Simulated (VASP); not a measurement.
# CdSe (F-43m) in VASP: single point with LDA

Aim: the single point of CdSe with LDA.

All numbers are computed with VASP 6.6.1; they aren't measurements. Logs are shortened: lines on timing, memory, paths and dates and some standing lists are left out, and cuts for length are marked.

## 1. The cell of the first run

The structure is cubic, space group F-43m (No. 216). Conventional cell: a = 6.008 Å, b = 6.008 Å, c = 6.008 Å, α = 90.00°, β = 90.00°, γ = 90.00°. Cd (site symmetry -43m) has 4 Se at 2.60 Å within 3.4 Å. Within 3.4 Å of Se (site symmetry -43m) lie 4 Cd at 2.60 Å.

## 2. Single point, LDA

INCAR

```
PREC = Accurate
ENCUT = 500
EDIFF = 1E-6
ISMEAR = 0
SIGMA = 0.01
LREAL = False
LASPH = True
NELM = 120
ALGO = Normal
ISIF = 2
LWAVE = False
LCHARG = False
GGA = CA
NBANDS = 16
GGA_COMPAT = False
```

KPOINTS

```
regular mesh
0
Gamma
  10 10 10
```

POSCAR

```
CdSe
1.0
    0.0000000000      3.0039008601      3.0039008601
    3.0039008601      0.0000000000      3.0039008601
    3.0039008601      3.0039008601      0.0000000000
Cd Se
1 1
Direct
    0.0000000000      0.0000000000      0.0000000000
    0.2500000000      0.2500000000      0.2500000000
```

Potentials or basis: VASP PAW LDA potentials, release 64 (Cd, Se).

Run with:

```bash
$ cat potpaw_LDA.64/Cd/POTCAR potpaw_LDA.64/Se/POTCAR > POTCAR
$ mpirun -np 1 vasp_std > vasp.out
```

OUTCAR:

```text
PREC = Accurate
   ENCUT = 500
   EDIFF = 1E-6
   ISMEAR = 0
   LREAL = False
   LASPH = True
   NELM = 120
   ISIF = 2
   GGA = CA

 ion  position               nearest neighbor table
   1  0.000  0.000  0.000-   2 2.60   2 2.60   2 2.60   2 2.60
   2  0.250  0.250  0.250-   1 2.60   1 2.60   1 2.60   1 2.60

  LATTYP: Found a face centered cubic cell.
 ALAT       =     6.0078017202

  Lattice vectors:

 A1 = (   0.0000000000,   3.0039008601,   3.0039008601)
 A2 = (   3.0039008601,   0.0000000000,   3.0039008601)
 A3 = (   3.0039008601,   3.0039008601,   0.0000000000)

Analysis of symmetry for initial positions (statically):
=====================================================================
 Subroutine PRICEL returns:
 Original cell was already a primitive cell.

 Routine SETGRP: Setting up the symmetry group for a
 face centered cubic supercell.

 Subroutine GETGRP returns: Found 24 space group operations
 (whereof 24 operations were pure point group operations)
 out of a pool of 48 trial point group operations.

The static configuration has the point symmetry T_d .

Analysis of symmetry for dynamics (positions and initial velocities):
=====================================================================
 Subroutine PRICEL returns:
 Original cell was already a primitive cell.

 Routine SETGRP: Setting up the symmetry group for a
 face centered cubic supercell.

 Subroutine GETGRP returns: Found 24 space group operations
 (whereof 24 operations were pure point group operations)
 out of a pool of 48 trial point group operations.

The dynamic configuration has the point symmetry T_d .

 Subroutine INISYM returns: Found 24 space group operations
 (whereof 24 operations are pure point group operations),
 and found     1 'primitive' translations

----------------------------------------------------------------------------------------

                                     Primitive cell

  volume of cell :      54.2109

  direct lattice vectors                    reciprocal lattice vectors
     0.000000000  3.003900860  3.003900860    -0.166450234  0.166450234  0.166450234
     3.003900860  0.000000000  3.003900860     0.166450234 -0.166450234  0.166450234
     3.003900860  3.003900860  0.000000000     0.166450234  0.166450234 -0.166450234

  length of vectors
     4.248157336  4.248157336  4.248157336     0.288300262  0.288300262  0.288300262

  position of ions in fractional coordinates (direct lattice)
     0.000000000  0.000000000  0.000000000
     0.250000000  0.250000000  0.250000000

  ion indices of the primitive-cell ions
   primitive index   ion index
                 1           1
                 2           2

----------------------------------------------------------------------------------------

 KPOINTS: regular mesh

Automatic generation of k-mesh.
 Grid dimensions read from file:
 generate k-points for:   10   10   10

 Generating k-lattice:

  Cartesian coordinates                     Fractional coordinates (reciprocal lattice)
    -0.016645023  0.016645023  0.016645023     0.100000000  0.000000000  0.000000000
     0.016645023 -0.016645023  0.016645023     0.000000000  0.100000000  0.000000000
     0.016645023  0.016645023 -0.016645023     0.000000000  0.000000000  0.100000000

  Length of vectors
     0.028830026  0.028830026  0.028830026

  Shift w.r.t. Gamma in fractional coordinates (k-lattice)
     0.000000000  0.000000000  0.000000000

 Subroutine IBZKPT returns following result:
 ===========================================

 Found     47 irreducible k-points:

 Following reciprocal coordinates:
            Coordinates               Weight
  0.000000  0.000000  0.000000      1.000000
  0.100000  0.000000  0.000000      8.000000
  0.200000  0.000000  0.000000      8.000000
  0.300000  0.000000  0.000000      8.000000
  0.400000  0.000000  0.000000      8.000000
  0.500000  0.000000  0.000000      4.000000
[... 16 lines left out ...]
  0.300000  0.300000  0.000000      6.000000
  0.400000  0.300000  0.000000     24.000000
 [... further k-points ...]
   k-points           NKPTS =     47   k-points in BZ     NKDIM =     47   number of bands    NBANDS=     16
   number of dos      NEDOS =    301   number of ions     NIONS =      2
   total plane-waves  NPLWV =  32768
   dimension x,y,z NGX =    32 NGY =   32 NGZ =   32
   dimension x,y,z NGXF=    64 NGYF=   64 NGZF=   64
   ions per type =               1   1
   NGX,Y,Z   is equivalent  to a cutoff of  12.52, 12.52, 12.52 a.u.
   NGXF,Y,Z  is equivalent  to a cutoff of  25.05, 25.05, 25.05 a.u.
 SYSTEM =  unknown system
   PREC   = accura    normal or accurate (medium, high low for compatibility)
   ISTART =      0    job   : 0-new  1-cont  2-samecut
   ICHARG =      2    charge: 1-file 2-atom 10-const
   ISPIN  =      1    spin polarized calculation?
   LNONCOLLINEAR =      F non collinear calculations
   LSORBIT =      F    spin-orbit coupling
   LASPH  =      T    aspherical Exc in radial PAW
   ENCUT  =  500.0 eV  36.75 Ry    6.06 a.u.   7.75  7.75  7.75*2*pi/ulx,y,z
   NELM   =    120;   NELMIN=  2; NELMDL= -5     # of ELM steps
   EDIFF  = 0.1E-05   stopping-criterion for ELM
   LREAL  =      F    real-space projection
[... 7 lines left out ...]
   TEBEG  =    0.0;   TEEND  =   0.0 temperature during run
   PSTRESS=    0.0 pullay stress
   NELECT =      18.0000    total number of electrons
   NUPDOWN=      -1.0000    fix difference up-down
   EMIN   =  10.00;   EMAX   =-10.00  energy-range for DOS
   EFERMI =   0.00;   METHOD = LEGACY
   ISMEAR =     0;   SIGMA  =   0.01  broadening in eV -4-tet -1-fermi 0-gaus
   EFERMI_NEDOS =   21; number of points for ismear=-14 and -15
   IALGO  =     38    algorithm
   IMIX   =      4    mixing-type and parameters
     AMIX     =   0.40;   BMIX     =  1.00
     AMIX_MAG =   1.60;   BMIX_MAG =  1.00
  volume/ion in A,a.u.               =      27.11       182.92
  Fermi-wavevector in a.u.,A,eV,Ry     =   1.133627  2.142244 17.484977  1.285110
  Thomas-Fermi vector in A             =   2.270330
   LORBIT       =      0    0 simple, 1 ext, 2 COOP (PROOUT), +10 PAW based schemes
   GGA     = CA    functional components
   LHFCALC =     F    Hartree Fock is set to
   AEXX    =    0.0000 exact exchange contribution
   IVDW    =     0    specifies the selected vdW correction
   LEPSILON=     F    determine dielectric tensor
   LRPA    =     F    only Hartree local field effects (RPA)
 non-spin polarized calculation
 Gauss-broadening in eV      SIGMA  =   0.01
  energy-cutoff  :      500.00
  volume of cell :       54.21
 maximum number of plane-waves:      1392
   NGX = 15   NGY = 15   NGZ = 15

 number of electron      17.9999994 magnetization

 Free energy of the ion-electron system (eV)
  ---------------------------------------------------
  ext. energy  EPLUGINS =         0.00000000
  ---------------------------------------------------
  free energy    TOTEN  =        -6.76227380 eV

  energy without entropy =       -6.76227380  energy(sigma->0) =       -6.76227380

 E-fermi :   1.1781     XC(G=0):  -9.4550

 val. band max:        1.1215286289   @ k =   0.0000   0.0000   0.0000
 cond. band min:       1.5602810689   @ k =   0.0000   0.0000   0.0000
 fundamental gap:      0.4387524401
 Fermi energy:         1.1781108397

 k-point     1 :       0.0000    0.0000    0.0000
  band No.  band energies     occupation
      1     -11.7414      2.00000
      2      -6.9666      2.00000
      3      -6.9666      2.00000
      4      -6.9666      2.00000
      5      -6.5455      2.00000
      6      -6.5455      2.00000
[... 8 lines left out ...]
     15      12.2994      0.00000
     16      12.2994      0.00000

 k-point     2 :       0.1000    0.0000    0.0000
  band No.  band energies     occupation
      1     -11.7027      2.00000
      2      -6.9540      2.00000
      3      -6.9540      2.00000
      4      -6.9363      2.00000
      5      -6.5465      2.00000
      6      -6.5465      2.00000
[... 8 lines left out ...]
     15      11.5970      0.00000
     16      11.5970      0.00000

 k-point     3 :       0.2000    0.0000    0.0000
  band No.  band energies     occupation
      1     -11.6003      2.00000
      2      -6.9229      2.00000
      3      -6.9229      2.00000
      4      -6.8333      2.00000
      5      -6.5463      2.00000
      6      -6.5463      2.00000
[... 8 lines left out ...]
     15      11.1311      0.00000
     16      11.3186      0.00000

 k-point     4 :       0.3000    0.0000    0.0000
  band No.  band energies     occupation
      1     -11.4720      2.00000
      2      -6.8897      2.00000
      3      -6.8897      2.00000
      4      -6.6367      2.00000
      5      -6.5390      2.00000
      6      -6.5390      2.00000
[... 8 lines left out ...]
     15      11.4061      0.00000
     16      11.4061      0.00000

 k-point     5 :       0.4000    0.0000    0.0000
  band No.  band energies     occupation
      1     -11.3672      2.00000
      2      -6.8685      2.00000
      3      -6.8685      2.00000
      4      -6.5261      2.00000
      5      -6.5261      2.00000
      6      -6.3738      2.00000
[... 8 lines left out ...]
     15      12.3732      0.00000
     16      12.3732      0.00000

 k-point     6 :       0.5000    0.0000    0.0000
  band No.  band energies     occupation
      1     -11.3271      2.00000
      2      -6.8619      2.00000
      3      -6.8619      2.00000
      4      -6.5192      2.00000
      5      -6.5192      2.00000
      6      -6.2246      2.00000
[... 8 lines left out ...]
     15      13.3106      0.00000
     16      13.3106      0.00000
[... 267 lines left out ...]
 k-point    21 :      -0.3000    0.2000    0.0000
  band No.  band energies     occupation
      1     -11.3309      2.00000
      2      -6.8377      2.00000
      3      -6.8299      2.00000
      4      -6.5615      2.00000
      5      -6.5534      2.00000
      6      -6.3236      2.00000
[... 8 lines left out ...]
     15      12.2815      0.00000
     16      13.6001      0.00000

 k-point    22 :      -0.2000    0.2000    0.0000
  band No.  band energies     occupation
      1     -11.4288      2.00000
      2      -6.8698      2.00000
      3      -6.8559      2.00000
      4      -6.6334      2.00000
      5      -6.5633      2.00000
      6      -6.4844      2.00000
[... 8 lines left out ...]
     15      12.3735      0.00000
     16      13.5007      0.00000

 k-point    23 :       0.3000    0.3000    0.0000
  band No.  band energies     occupation
      1     -11.3848      2.00000
      2      -6.7848      2.00000
      3      -6.7848      2.00000
      4      -6.7690      2.00000
      5      -6.5091      2.00000
      6      -6.5021      2.00000
[... 8 lines left out ...]
     15      13.0091      0.00000
     16      15.0500      0.00000

 k-point    24 :       0.4000    0.3000    0.0000
  band No.  band energies     occupation
      1     -11.3034      2.00000
      2      -6.7855      2.00000
      3      -6.7480      2.00000
      4      -6.7046      2.00000
      5      -6.4953      2.00000
      6      -6.3788      2.00000
[... 8 lines left out ...]
     15      13.4163      0.00000
     16      14.8838      0.00000

 [... further k-points ...]

------------------------ aborting loop because EDIFF is reached ----------------------------------------

  FORCE on cell =-STRESS in cart. coord.  units (eV):
  Direction    XX          YY          ZZ          XY          YZ          ZX
  --------------------------------------------------------------------------------------
  -------------------------------------------------------------------------------------
  Total        0.1630790      0.1630790      0.1630790      0.0000000      0.0000000      0.0000000
  in kB        4.8197197      4.8197197      4.8197197      0.0000000      0.0000000      0.0000000
  external PRESSURE =       4.8197197 kB  Pullay stress =       0.0000000 kB

 VOLUME and BASIS-vectors are now :
 -----------------------------------------------------------------------------
  energy-cutoff  :      500.00
  volume of cell :       54.21
      direct lattice vectors                 reciprocal lattice vectors
     0.000000000  3.003900860  3.003900860    -0.166450234  0.166450234  0.166450234
     3.003900860  0.000000000  3.003900860     0.166450234 -0.166450234  0.166450234
     3.003900860  3.003900860  0.000000000     0.166450234  0.166450234 -0.166450234

 POSITION                                       TOTAL-FORCE (eV/Angst)
 -----------------------------------------------------------------------------------
      0.00000      0.00000      0.00000        -0.000000     -0.000000     -0.000000
      1.50195      1.50195      1.50195         0.000000      0.000000      0.000000
 -----------------------------------------------------------------------------------
    total drift:                                0.000000      0.000000     -0.000000

  FREE ENERGIE OF THE ION-ELECTRON SYSTEM (eV)
  ---------------------------------------------------
  free  energy   TOTEN  =        -6.7622738016 eV

  energy  without entropy=       -6.7622738016  energy(sigma->0) =       -6.76227380
```

Run time: 40 s. Hardware: 1 thread of Intel Xeon 8481C, shared host; peak memory 0.18 GiB.

What came out:

```yaml
Free_energy: -6.7623 eV
Pressure: 0.5 GPa
Band_gap_on_the_k_mesh: 0.44 eV
```

Levels at points of the mesh, in eV from the valence-band top:
```
           k point  band 6  band 7  band 8  band 9  band 10  band 11  band 12  band 13
(0.00, 0.00, 0.00)   -7.67    0.00    0.00    0.00     0.44     5.80     5.80     5.80
(0.50, 0.00, 0.00)   -7.35   -4.70   -0.82   -0.82     2.24     6.32     6.32     7.30
(0.50, 0.50, 0.00)   -7.28   -4.33   -2.02   -2.02     2.87     3.64     9.06    10.25
```

Caveat: semilocal functionals underestimate gaps, and a narrow one can read as zero.
